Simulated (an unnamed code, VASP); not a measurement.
**CaSiH6 in VASP and in the unnamed code**

```
Ca H Si
1.0
     3.22477    0.00000    0.00000
     0.00000    3.22477    0.00000
     0.00000    0.00000    5.43583
Ca H Si
1 6 1
Direct
  0.50000 0.50000 0.50000
  0.50000 0.50000 0.00000
  0.00000 0.00000 0.50000
  0.00000 0.50000 0.17909
  0.50000 0.00000 0.82091
  0.50000 0.00000 0.17909
  0.00000 0.50000 0.82091
  0.00000 0.00000 0.00000
```

Alike in both runs: task single point; functional r2SCAN; dispersion rVV10; k mesh 8 × 8 × 6; occupations fermi-dirac, width 0.03 eV; no spin polarisation.

|  | VASP | unnamed code |
| --- | --- | --- |
| version | VASP 6.6.1 | unnamed code |
| potentials or method | VASP PAW PBE potentials, release 64 (Ca_sv, H, Si) | plane waves, PAW |
| plane-wave cutoff (eV) | 520 | 500 |
| valence electrons in the cell | 20 | 20 |

```tsv
	VASP	unnamed code	unnamed code less VASP
pressure (GPa)	0.1	0.0	-0.15
traceless stress, the component that is largest in VASP (GPa)	-0.07	-0.05	+0.028
rms of the force components (eV/Å)	0.003	0.001	-0.0028
```

VASP's potentials were made for PBE, not for r2SCAN. Atom by atom the forces differ by 0.003 eV/Å (rms over components).

Cost of the runs:

- unnamed code: 8.7 s of wall time on 4 threads of an Intel Xeon at 2.5 GHz (Skylake/Cascade Lake), started by `dft run input.yaml --threads 4 --pin off --max-ram 4608MiB --backend cpu --events-out ev --progress --plain --runs-dir out`.

Each time is that of a single run on a host shared with other jobs, which can slow it. A time includes anything else that the run computed. The unnamed code was a development build.
